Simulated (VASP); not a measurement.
Input of a VASP 6.6.1 run:

The input INCAR:

```
SYSTEM = Mg2ZnO3
PREC = Accurate
ENCUT = 520
EDIFF = 1E-6
ISMEAR = 0
SIGMA = 0.1
LREAL = .FALSE.
LASPH = .TRUE.
NELM = 60
ALGO = Normal
ISIF = 2
LWAVE = .FALSE.
LCHARG = .TRUE.
GGA = PE
LELF = .TRUE.
LVHAR = .TRUE.
NBANDS = 26
```

KPOINTS

```
regular mesh
0
G
  8 8 8
  0 0 0
```

POSCAR

```
Mg2ZnO3
1.0
   -1.6471772700      1.6471772700      6.9883812900
    1.6471772700     -1.6471772700      6.9883812900
    1.6471772700      1.6471772700     -6.9883812900
Mg Zn O
2 1 3
Direct
    0.6666666700      0.6666666700      0.0000000000
    0.3333333300      0.3333333300      0.0000000000
    0.0000000000      0.0000000000      0.0000000000
    0.5833333300      0.0833333300      0.5000000000
    0.2500000000      0.7500000000      0.5000000000
    0.9166666700      0.4166666700      0.5000000000
```

Potentials or basis: VASP PAW PBE potentials, release 64 (Mg, Zn, O).

Launch:

```console
$ cat potpaw_PBE.64/Mg/POTCAR potpaw_PBE.64/Zn/POTCAR potpaw_PBE.64/O/POTCAR > POTCAR
$ mpirun -np 1 vasp_std > vasp.out
```

**Question.** What does it give for the largest force?

**Answer.** 0.332 eV/Å.

**Question.** What does it give for the pressure?

**Answer.** -3.4 GPa.

**Question.** Estimate the band gap on the k mesh.

**Answer.** 2.07 eV.

Forces on the atoms (eV/Å):
```
Mg   0.000  0.000 -0.210
Mg   0.000  0.000  0.210
Zn   0.000  0.000  0.000
O    0.000  0.000  0.332
O    0.000  0.000  0.000
O    0.000  0.000 -0.332
```

Caveat: the cell stands under tension. A k mesh can miss the band edges.

Run time: the PBE single point behind this (6 atoms in its input) took 4.4 min (wall time) on one MPI rank of AMD EPYC 9R45 (Zen 5). The host was shared with other jobs, which can slow a run.
